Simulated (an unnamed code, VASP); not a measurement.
# Two plane-wave programs on ZnO

```xyz
8
Lattice="5.4384 0.0000 0.0000 0.0000 5.4384 0.0000 0.0000 0.0000 3.2055" Properties=species:S:1:pos:R:3 pbc="T T T"
Zn    0.9913    0.9913    1.6027
Zn    4.4471    4.4471    1.6027
Zn    3.7105    1.7279    0.0000
Zn    1.7279    3.7105    0.0000
O     4.4477    0.9907    1.6027
O     0.9907    4.4477    1.6027
O     3.7099    3.7099    0.0000
O     1.7285    1.7285    0.0000
```

Alike in both runs: task single point; functional PBE; k mesh 6 × 6 × 8; no spin polarisation.

```csv
,VASP,unnamed code
version,VASP 6.6.1,unnamed code
potentials or method,"VASP PAW PBE potentials, release 64 (Zn, O)","scalar-relativistic, plane waves, PAW"
plane-wave cutoff (eV),600,420
occupations,"methfessel-paxton of order 1, width 0.02 eV","methfessel-paxton of order 1, width 0.15 eV"
valence electrons in the cell,72,72
```

The unnamed code gave:

| Item | Value |
| --- | --- |
| gap on the k mesh at the Fermi level (eV) | 0.84 |
| pressure (GPa) | 12.4 |
| traceless stress, the component that is largest in VASP (GPa) | 1.05 |
| rms of the force components (eV/Å) | 0.032 |

Question: Which values does VASP return?

Answer: gap on the k mesh at the Fermi level (eV): 0.84; pressure (GPa): 13.3; traceless stress, the component that is largest in VASP (GPa): 1.21; rms of the force components (eV/Å): 0.035.

Atom by atom the forces differ by 0.003 eV/Å (rms over components).

Time and hardware:

- unnamed code: 4.3 s of wall time on 4 threads of an Arm Neoverse V1, started by `dft run input.yaml --threads 4 --pin off --max-ram 8192MiB --backend cpu --events-out ev --progress --plain --runs-dir out`.

Each run was timed once on a host shared with other jobs, which can slow it. A run may also have computed things that aren't shown. The unnamed code was a development build.
